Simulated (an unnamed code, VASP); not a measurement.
LaAgS2: VASP beside the unnamed code

Contents of INCAR:

```
PREC = Accurate
ENCUT = 520
EDIFF = 1E-7
ISMEAR = 0
SIGMA = 0.01
LREAL = False
LASPH = True
NELM = 100
ALGO = Normal
ISIF = 2
LWAVE = False
LCHARG = False
GGA = PE
NBANDS = 44
```

File KPOINTS:

```
Automatic mesh
0
Gamma
  6 4 4
```

POSCAR

```
LaAgS2
1.0
    4.3099488493      0.0000000000      0.0000000000
    0.0000000000      5.5675196584      0.0000000000
    0.0000000000      0.0000000000      7.7974056070
Ag S La
2 4 2
Direct
    0.0000000000      0.0000000000      0.8594073665
    0.5000000000      0.5000000000      0.1405926335
    0.0000000000      0.5000000000      0.9081029592
    0.5000000000      0.0000000000      0.0918970408
    0.0000000000      0.5000000000      0.4100782150
    0.5000000000      0.0000000000      0.5899217850
    0.0000000000      0.0000000000      0.3244924560
    0.5000000000      0.5000000000      0.6755075440
```

Input for the unnamed code:

```yaml
crystal:
  lattice:
    - [4.3099488493, 0.0, 0.0]
    - [0.0, 5.5675196584, 0.0]
    - [0.0, 0.0, 7.797405607]
  atoms:
    - { symbol: Ag, position: [0.0, 0.0, 0.8594073665] }
    - { symbol: S, position: [0.0, 0.5, 0.9081029592] }
    - { symbol: Ag, position: [0.5, 0.5, 0.1405926335] }
    - { symbol: S, position: [0.5, 0.0, 0.0918970408] }
    - { symbol: La, position: [0.0, 0.0, 0.324492456] }
    - { symbol: S, position: [0.0, 0.5, 0.410078215] }
    - { symbol: La, position: [0.5, 0.5, 0.675507544] }
    - { symbol: S, position: [0.5, 0.0, 0.589921785] }
kpoints:
  mp_grid: { grid: [6, 4, 4] }
hamiltonian:
  xc: pbe
scf:
  occupations: { method: fixed }
  n_extra_bands: 6
output:
  forces: true
  stress: true
  eigenvalues: true
```

Alike in both runs: task single point; functional PBE; k mesh 6 × 4 × 4; no spin polarisation.

|  | VASP | unnamed code |
| --- | --- | --- |
| version | VASP 6.6.1 | unnamed code |
| potentials or method | VASP PAW PBE potentials, release 64 (Ag, S, La) | plane waves, PAW |
| plane-wave cutoff (eV) | 520 | 420 |
| occupations | gaussian, width 0.01 eV | fixed |
| valence electrons in the cell | 68 | 84 |

|  | VASP | unnamed code | unnamed code less VASP |
| --- | --- | --- | --- |
| gap on the k mesh at the Fermi level (eV) | 1.43 | 1.42 | -0.007 |
| pressure (GPa) | -0.1 | 0.0 | +0.13 |
| rms of the force components (eV/Å) | 0.003 | 0.000 | -0.0028 |

VASP's potentials hold 68 valence electrons a cell and the unnamed code's 84, so a difference there can come from the potentials and not from the codes.

Spin-orbit coupling is off throughout.

How long it took:

|  | VASP | unnamed code |
| --- | --- | --- |
| wall time | not given | 12 s |
| run on | 1 core | 2 threads |
| processor | AMD EPYC 9R45 (Zen 5) | Arm Neoverse V1 |
| launch command | `mpirun -np 1 vasp_std > vasp.out` | `dft run input.yaml --threads 2 --pin off --max-ram 3686MiB --backend cpu --events-out ev --progress --plain --runs-dir out` |

Each time is that of a single run on a shared host, so it is rough. A run may also have computed things that aren't shown. The unnamed code was a development build.
